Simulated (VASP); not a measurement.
# Si8AsO16 (a cell with a defect) in VASP: notebook

Si8AsO16 (a cell with a defect) is run at these levels: PBEsol; tasks: single point.

Everything below comes from runs of VASP 6.6.1. Logs are shortened: lines on timing, memory, paths and dates and some standing lists are left out, and cuts for length are marked.

### Step 1. The cell of the first run

The cell holds a defect, 25 atoms: a = 7.000 Å, b = 7.000 Å, c = 6.876 Å, α = 90.00°, β = 90.00°, γ = 90.00°.

### Step 2. Single point, PBEsol, collinear spin

INCAR

```
ALGO = Normal ; EDIFF = 1E-6
ENCUT = 520 ; GGA = PS
GGA_COMPAT = False ; ISIF = 2
ISMEAR = -1 ; ISPIN = 2
LASPH = True ; LCHARG = False
LORBIT = 11 ; LREAL = False
LWAVE = False ; MAGMOM = 0 0 0 0 0 0 0 0 0 0 0 0 0 0 0 0 0 0 0 0 0 0 0 0 1.58
NBANDS = 88 ; NELM = 200
PREC = Accurate ; SIGMA = 0.02
```

KPOINTS

```
k-points
0
Gamma
  1 1 1
```

POSCAR

```
Si8AsO16
1.0
   -4.9501000000     -4.9501000000      0.0000000000
    4.9501000000     -4.9501000000      0.0000000000
    0.0000000000      0.0000000000      6.8760000000
Si O As
8 16 1
Direct
    0.2747011171      0.5515755237      0.0123022106
    0.0063224985      0.2405745338      0.1790949680
    0.7785561908      0.4524700511      0.5137066608
   -0.0040469889      0.7474321731      0.7379275742
    0.7097339448     -0.0293636492     -0.0243144270
    0.5058229127      0.7578077211      0.3276860093
    0.2425055049      0.0490399184      0.5072251309
    0.4787798226      0.2708999818      0.7705113438
    0.3405854427      0.6332532676      0.2227539267
    0.8592166825      0.3411851276      0.3261364165
    0.6600605038      0.2877510555      0.6269285922
    0.1709322034      0.7212435102      0.8911961896
    0.9519537989      0.5364248197      0.6469008144
    0.6191837539      0.6117766308      0.4648763816
    0.1226263106      0.3822471263      0.0396801920
    0.4614986566      0.4671486435      0.8989413903
    0.8824697481      0.1127194400      0.0313484584
    0.4383480132      0.9322875295      0.4663989238
    0.0835979071      0.9042582978      0.5910468296
    0.5238401244      0.0898181855      0.9084537522
    0.2759797782      0.2238640634      0.6608340605
    0.1682569039      0.1273009636      0.3001383072
    0.6227891356      0.8414043151      0.1469239383
    0.7906207955      0.8268267308      0.8106289994
   -0.0281195329      0.7457278641      0.2544812391
```

Potentials or basis: VASP PAW PBE potentials, release 64 (Si, O, As).

Started as:

```sh
> cat potpaw_PBE.64/Si/POTCAR potpaw_PBE.64/O/POTCAR potpaw_PBE.64/As/POTCAR > POTCAR
> mpirun -np 1 vasp_gam > vasp.out
```

OUTCAR:

```text
EDIFF = 1E-6
   ENCUT = 520
   GGA = PS
   ISIF = 2
   ISMEAR = -1
   ISPIN = 2
   LASPH = True
   LORBIT = 11
   LREAL = False
   NELM = 200
   PREC = Accurate

 ion  position               nearest neighbor table
   1  0.275  0.552  0.012-  15 1.60  12 1.62   9 1.62  16 1.63   8 2.94  25 3.02   4 3.04   6 3.07
                             2 3.10
   2  0.006  0.241  0.179-  15 1.60  10 1.61  17 1.61  22 1.61   1 3.10   7 3.10   5 3.14
   3  0.779  0.452  0.514-  10 1.61  14 1.61  11 1.62  13 1.63   4 2.99   8 3.02   6 3.14
   4  0.996  0.747  0.738-  19 1.61  24 1.62  12 1.63  13 1.63   3 2.99   5 3.02   1 3.04
   5  0.710  0.971  0.976-  23 1.60  17 1.61  20 1.61  24 1.62   8 3.00   4 3.02   2 3.14
   6  0.506  0.758  0.328-  23 1.60  14 1.60   9 1.62  18 1.62   7 3.01   1 3.07   3 3.14
   7  0.243  0.049  0.507-  19 1.61  22 1.61  18 1.62  21 1.63   8 2.90   6 3.01   2 3.10
   8  0.479  0.271  0.771-  11 1.61  20 1.61  16 1.64  21 1.64   7 2.90   1 2.94   5 3.00   3 3.02

   9  0.341  0.633  0.223-   6 1.62   1 1.62
  10  0.859  0.341  0.326-   2 1.61   3 1.61
  11  0.660  0.288  0.627-   8 1.61   3 1.62
  12  0.171  0.721  0.891-   1 1.62   4 1.63
  13  0.952  0.536  0.647-   3 1.63   4 1.63
  14  0.619  0.612  0.465-   6 1.60   3 1.61
[... 8 lines left out ...]
  23  0.623  0.841  0.147-   6 1.60   5 1.60
  24  0.791  0.827  0.811-   5 1.62   4 1.62
  25  0.972  0.746  0.254-   1 3.02

  LATTYP: Found a simple tetragonal cell.
 ALAT       =     7.0004985551
 C/A-ratio  =     0.9822157588

  Lattice vectors:

 A1 = (  -4.9501000000,  -4.9501000000,   0.0000000000)
 A2 = (   4.9501000000,  -4.9501000000,   0.0000000000)
 A3 = (   0.0000000000,   0.0000000000,   6.8760000000)

Analysis of symmetry for initial positions (statically):
=====================================================================
 Subroutine PRICEL returns:
 Original cell was already a primitive cell.

 Routine SETGRP: Setting up the symmetry group for a
 simple tetragonal supercell.

 Subroutine GETGRP returns: Found  1 space group operations
 (whereof  1 operations were pure point group operations)
 out of a pool of 16 trial point group operations.

The static configuration has the point symmetry C_1 .

Analysis of symmetry for dynamics (positions and initial velocities):
=====================================================================
 Subroutine PRICEL returns:
 Original cell was already a primitive cell.

 Routine SETGRP: Setting up the symmetry group for a
 simple tetragonal supercell.

 Subroutine GETGRP returns: Found  1 space group operations
 (whereof  1 operations were pure point group operations)
 out of a pool of 16 trial point group operations.

The dynamic configuration has the point symmetry C_1 .

Analysis of structural, dynamic, and magnetic symmetry:
=====================================================================
 Subroutine PRICEL returns:
 Original cell was already a primitive cell.

 Routine SETGRP: Setting up the symmetry group for a
 simple tetragonal supercell.

 Subroutine GETGRP returns: Found  1 space group operations
 (whereof  1 operations were pure point group operations)
 out of a pool of 16 trial point group operations.

The overall configuration has the point symmetry C_1 .

 Subroutine INISYM returns: Found  1 space group operations
 (whereof  1 operations are pure point group operations),
 and found     1 'primitive' translations

----------------------------------------------------------------------------------------

                                     Primitive cell

  volume of cell :     336.9720

  direct lattice vectors                    reciprocal lattice vectors
    -4.950100000 -4.950100000  0.000000000    -0.101008060 -0.101008060  0.000000000
     4.950100000 -4.950100000  0.000000000     0.101008060 -0.101008060  0.000000000
     0.000000000  0.000000000  6.876000000     0.000000000  0.000000000  0.145433392

  length of vectors
     7.000498555  7.000498555  6.876000000     0.142846969  0.142846969  0.145433392

  position of ions in fractional coordinates (direct lattice)
     0.274701117  0.551575524  0.012302211
     0.006322498  0.240574534  0.179094968
     0.778556191  0.452470051  0.513706661
     0.995953011  0.747432173  0.737927574
     0.709733945  0.970636351  0.975685573
     0.505822913  0.757807721  0.327686009
[... 17 lines left out ...]
     0.790620795  0.826826731  0.810628999
     0.971880467  0.745727864  0.254481239

  ion indices of the primitive-cell ions
   primitive index   ion index
                 1           1
                 2           2
                 3           3
                 4           4
                 5           5
                 6           6
[... 17 lines left out ...]
                24          24
                25          25

----------------------------------------------------------------------------------------

 KPOINTS: k-points

Automatic generation of k-mesh.
 Grid dimensions read from file:
 generate k-points for:    1    1    1

 Generating k-lattice:

  Cartesian coordinates                     Fractional coordinates (reciprocal lattice)
    -0.101008060 -0.101008060  0.000000000     1.000000000  0.000000000  0.000000000
     0.101008060 -0.101008060  0.000000000     0.000000000  1.000000000  0.000000000
     0.000000000  0.000000000  0.145433392     0.000000000  0.000000000  1.000000000

  Length of vectors
     0.142846969  0.142846969  0.145433392

  Shift w.r.t. Gamma in fractional coordinates (k-lattice)
     0.000000000  0.000000000  0.000000000

 Subroutine IBZKPT returns following result:
 ===========================================

 Found      1 irreducible k-points:

 Following reciprocal coordinates:
            Coordinates               Weight
  0.000000  0.000000  0.000000      1.000000
   k-points           NKPTS =      1   k-points in BZ     NKDIM =      1   number of bands    NBANDS=     88
   number of dos      NEDOS =    301   number of ions     NIONS =     25
   total plane-waves  NPLWV = 157464
   dimension x,y,z NGX =    54 NGY =   54 NGZ =   54
   dimension x,y,z NGXF=   108 NGYF=  108 NGZF=  108
   ions per type =               8  16   1
   NGX,Y,Z   is equivalent  to a cutoff of  12.82, 12.82, 13.06 a.u.
   NGXF,Y,Z  is equivalent  to a cutoff of  25.65, 25.65, 26.11 a.u.
 SYSTEM =  unknown system
   PREC   = accura    normal or accurate (medium, high low for compatibility)
   ISTART =      0    job   : 0-new  1-cont  2-samecut
   ICHARG =      2    charge: 1-file 2-atom 10-const
   ISPIN  =      2    spin polarized calculation?
   LNONCOLLINEAR =      F non collinear calculations
   LSORBIT =      F    spin-orbit coupling
   LASPH  =      T    aspherical Exc in radial PAW
   ENCUT  =  520.0 eV  38.22 Ry    6.18 a.u.  13.02 13.02 12.78*2*pi/ulx,y,z
   NELM   =    200;   NELMIN=  2; NELMDL= -5     # of ELM steps
   EDIFF  = 0.1E-05   stopping-criterion for ELM
   LREAL  =      F    real-space projection
   EDIFFG = 0.1E-04   stopping-criterion for IOM
   NSW    =      0    number of steps for IOM
   IBRION =     -1    ionic relax: 0-MD 1-quasi-New 2-CG
   NFREE  =      0    steps in history (QN), initial steepest desc. (CG)
   ISIF   =      2    stress and relaxation
   ISYM   =      2    0-nonsym 1-usesym 2-fastsym
   POTIM  = 0.5000    time-step for ionic-motion
   TEBEG  =    0.0;   TEEND  =   0.0 temperature during run
   PSTRESS=    0.0 pullay stress
   NELECT =     133.0000    total number of electrons
   NUPDOWN=      -1.0000    fix difference up-down
   EMIN   =  10.00;   EMAX   =-10.00  energy-range for DOS
   EFERMI =   0.00;   METHOD = LEGACY
   ISMEAR =    -1;   SIGMA  =   0.02  broadening in eV -4-tet -1-fermi 0-gaus
   EFERMI_NEDOS =   21; number of points for ismear=-14 and -15
   IALGO  =     38    algorithm
   IMIX   =      4    mixing-type and parameters
     AMIX     =   0.40;   BMIX     =  1.00
     AMIX_MAG =   1.60;   BMIX_MAG =  1.00
  volume/ion in A,a.u.               =      13.48        90.96
  Fermi-wavevector in a.u.,A,eV,Ry     =   1.200865  2.269305 19.620638  1.442076
  Thomas-Fermi vector in A             =   2.336689
   LORBIT       =     11    0 simple, 1 ext, 2 COOP (PROOUT), +10 PAW based schemes
   GGA     = PS    functional components
   LHFCALC =     F    Hartree Fock is set to
   AEXX    =    0.0000 exact exchange contribution
   IVDW    =     0    specifies the selected vdW correction
   LEPSILON=     F    determine dielectric tensor
   LRPA    =     F    only Hartree local field effects (RPA)
 spin polarized calculation
  energy-cutoff  :      520.00
  volume of cell :      336.97
 maximum number of plane-waves:      4537
 NGX is ok and might be reduce to    54

 number of electron     133.0000005 magnetization       3.0001473

 Free energy of the ion-electron system (eV)
  ---------------------------------------------------
  ext. energy  EPLUGINS =         0.00000000
  ---------------------------------------------------
  free energy    TOTEN  =      -196.58306710 eV

  energy without entropy =     -196.58306710  energy(sigma->0) =     -196.58306710

 E-fermi :   4.8390     XC(G=0):  -9.1497

 val. band max:        4.3042946596   @ k =   0.0000   0.0000   0.0000
 cond. band min:       5.3394558536   @ k =   0.0000   0.0000   0.0000
 fundamental gap:      1.0351611940
 Fermi energy:         4.8389849814

 spin component 1

 k-point     1 :       0.0000    0.0000    0.0000
  band No.  band energies     occupation
      1     -18.6949      1.00000
      2     -17.8094      1.00000
      3     -17.7508      1.00000
      4     -17.7125      1.00000
      5     -17.6995      1.00000
      6     -17.6857      1.00000
[... 70 lines left out ...]
     77      10.2022      0.00000
     78      10.3559      0.00000
 Fermi energy:         4.8389849814

 spin component 2

 k-point     1 :       0.0000    0.0000    0.0000
  band No.  band energies     occupation
      1     -18.6525      1.00000
      2     -17.7498      1.00000
      3     -17.7126      1.00000
      4     -17.6720      1.00000
      5     -17.6561      1.00000
      6     -17.6440      1.00000
[... 70 lines left out ...]
     77      10.2706      0.00000
     78      10.4184      0.00000
 [bands above 78 left out]

------------------------ aborting loop because EDIFF is reached ----------------------------------------

  FORCE on cell =-STRESS in cart. coord.  units (eV):
  Direction    XX          YY          ZZ          XY          YZ          ZX
  --------------------------------------------------------------------------------------
  -------------------------------------------------------------------------------------
  Total       11.2270357     10.4713244     12.9236288      0.5216736      3.7450762     -2.0703598
  in kB       53.3804066     49.7872786     61.4470801      2.4803653     17.8064536     -9.8437959
  external PRESSURE =      54.8715884 kB  Pullay stress =       0.0000000 kB

 VOLUME and BASIS-vectors are now :
 -----------------------------------------------------------------------------
  energy-cutoff  :      520.00
  volume of cell :      336.97
      direct lattice vectors                 reciprocal lattice vectors
    -4.950100000 -4.950100000  0.000000000    -0.101008060 -0.101008060  0.000000000
     4.950100000 -4.950100000  0.000000000     0.101008060 -0.101008060  0.000000000
     0.000000000  0.000000000  6.876000000     0.000000000  0.000000000  0.145433392

 POSITION                                       TOTAL-FORCE (eV/Angst)
 -----------------------------------------------------------------------------------
      1.37056     -4.09015      0.08459         0.068343     -0.155692      0.201404
      1.15957     -1.22216      1.23146        -0.037466     -0.094919     -0.009319
     -1.61416     -6.09370      3.53225        -0.052466      0.120903      0.005810
     -1.23020     -8.62993      5.07399        -0.221734      0.002775      0.022179
      1.29149     -8.31800      6.70881         0.050536      0.186634     -0.086562
      1.24735     -6.25510      2.25317         0.048349      0.021552     -0.126290
[... 17 lines left out ...]
      0.17922     -8.00653      5.57388        -0.052885     -0.142803      0.039827
     -1.11948     -8.50233      1.74981        -0.048374      0.007993     -0.045808
 -----------------------------------------------------------------------------------
    total drift:                                0.000209      0.000602     -0.001760

  FREE ENERGIE OF THE ION-ELECTRON SYSTEM (eV)
  ---------------------------------------------------
  free  energy   TOTEN  =      -196.5830671036 eV

  energy  without entropy=     -196.5830671036  energy(sigma->0) =     -196.58306710

 total charge

# of ion       s       p       d       tot
------------------------------------------
    1        0.651   1.005   0.000   1.656
    2        0.647   1.019   0.000   1.667
    3        0.646   1.004   0.000   1.650
    4        0.648   0.996   0.000   1.643
    5        0.648   1.014   0.000   1.662
    6        0.648   1.019   0.000   1.667
[... 17 lines left out ...]
   24        1.548   3.674   0.000   5.223
   25        1.333   1.346   0.014   2.693
--------------------------------------------------
tot         31.294  68.341   0.014  99.649

 magnetization (x)

# of ion       s       p       d       tot
------------------------------------------
    1       -0.001  -0.001   0.000  -0.002
    2       -0.000   0.001   0.000   0.001
    3       -0.001  -0.001   0.000  -0.002
    4       -0.001   0.000   0.000  -0.000
    5       -0.001  -0.001   0.000  -0.001
    6       -0.000   0.002   0.000   0.002
[... 17 lines left out ...]
   24        0.001   0.013   0.000   0.013
   25        0.017   1.208   0.002   1.228
--------------------------------------------------
tot          0.042   1.577   0.002   1.622
```

Run time: 1.8 min. Hardware: 1 thread of Intel Xeon 8481C, shared host; peak memory 0.49 GiB.

What came out:

```
Free energy                                           : -196.5831 eV
Pressure                                              : 5.5 GPa
Largest force                                         : 0.698 eV/Å
Net moment                                            : 3.00 μB per cell
Site moments                                          : Si -0.00, +0.00 (each value once); O +0.06, +0.04, +0.00, +0.03, +0.02, +0.05, +0.07, +0.01 (each value once); As +1.23 μB
Valence electrons inside the program's atomic spheres : Si 1.66, 1.67, 1.65, 1.64 (each value once); O 5.23, 5.25, 5.22, 5.20, 5.24, 5.19, 5.26 (each value once); As 2.69
```

Forces on the atoms (eV/Å):
```
Si   0.068 -0.156  0.201
Si  -0.037 -0.095 -0.009
Si  -0.052  0.121  0.006
Si  -0.222  0.003  0.022
Si   0.051  0.187 -0.087
Si   0.048  0.022 -0.126
Si   0.087  0.214  0.055
Si   0.085 -0.067  0.246
O   -0.254  0.137  0.097
O    0.048  0.005 -0.059
O   -0.076 -0.064  0.122
O   -0.070 -0.120 -0.092
O    0.173 -0.017 -0.085
O    0.002 -0.165  0.069
O    0.032  0.066 -0.157
O    0.218  0.353 -0.238
O   -0.044  0.084  0.090
O    0.006  0.160  0.028
O    0.352 -0.041  0.135
O    0.015  0.042 -0.009
O   -0.479 -0.360 -0.358
O    0.050 -0.040  0.017
O    0.102 -0.135  0.136
O   -0.053 -0.143  0.040
As  -0.048  0.008 -0.046
```

Levels at points of the mesh, in eV from the Fermi level:
Spin up:
| k point | band 65 | band 66 | band 67 | band 68 | band 69 | band 70 | band 71 | band 72 |
| --- | --- | --- | --- | --- | --- | --- | --- | --- |
| (0.00, 0.00, 0.00) | -4.21 | -1.26 | -0.98 | -0.53 | 1.84 | 4.27 | 4.33 | 4.56 |
Spin down:
```tsv
k point	band 61	band 62	band 63	band 64	band 65	band 66	band 67	band 68	band 69	band 70
(0.00, 0.00, 0.00)	-4.56	-4.43	-4.37	-4.22	-4.15	0.50	0.80	1.18	1.91	4.35
```

Caveat: the k points lie up to 0.91 Å⁻¹ apart, too coarse for converged energies, forces and pressures; the PAW data sets were made with another functional, which shifts forces and pressure a little.

(Continued in part 2 of 2.)
